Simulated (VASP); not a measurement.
Here is a VASP 6.6.1 calculation.

File INCAR:

```
ALGO = Normal ; EDIFF = 1E-7
ENCUT = 520 ; GGA = PE
ISIF = 2 ; ISMEAR = 0
ISPIN = 2 ; LASPH = True
LCHARG = False ; LMAXMIX = 4
LORBIT = 11 ; LREAL = False
LWAVE = False ; MAGMOM = 0.87 -0.01
NBANDS = 21 ; NELM = 150
NUPDOWN = 1.12 ; PREC = Accurate
SIGMA = 0.1
```

Contents of KPOINTS:

```
k-points
0
Gamma
  12 12 12
```

POSCAR

```
MoSe
1.0
    0.0000000000      2.8392909712      2.8392909712
    2.8392909712      0.0000000000      2.8392909712
    2.8392909712      2.8392909712      0.0000000000
Mo Se
1 1
Direct
    0.0000000000      0.0000000000      0.0000000000
    0.2500000000      0.2500000000      0.2500000000
```

Potentials or basis: VASP PAW PBE potentials, release 64 (Mo_sv, Se).

The run is started by

```bash
$ cat potpaw_PBE.64/Mo_sv/POTCAR potpaw_PBE.64/Se/POTCAR > POTCAR
$ mpirun -np 1 vasp_std > vasp.out
```

What does it give for the pressure?

0.1 GPa.

Caveat: the total moment is fixed, so each spin has its own Fermi level and the state may be an excited one.

Timing: the PBE single point behind this (2 atoms in its input) took 2 min of wall time on one MPI rank of Intel Xeon Platinum 8488C (Sapphire Rapids). The host was shared, so the time is rough.
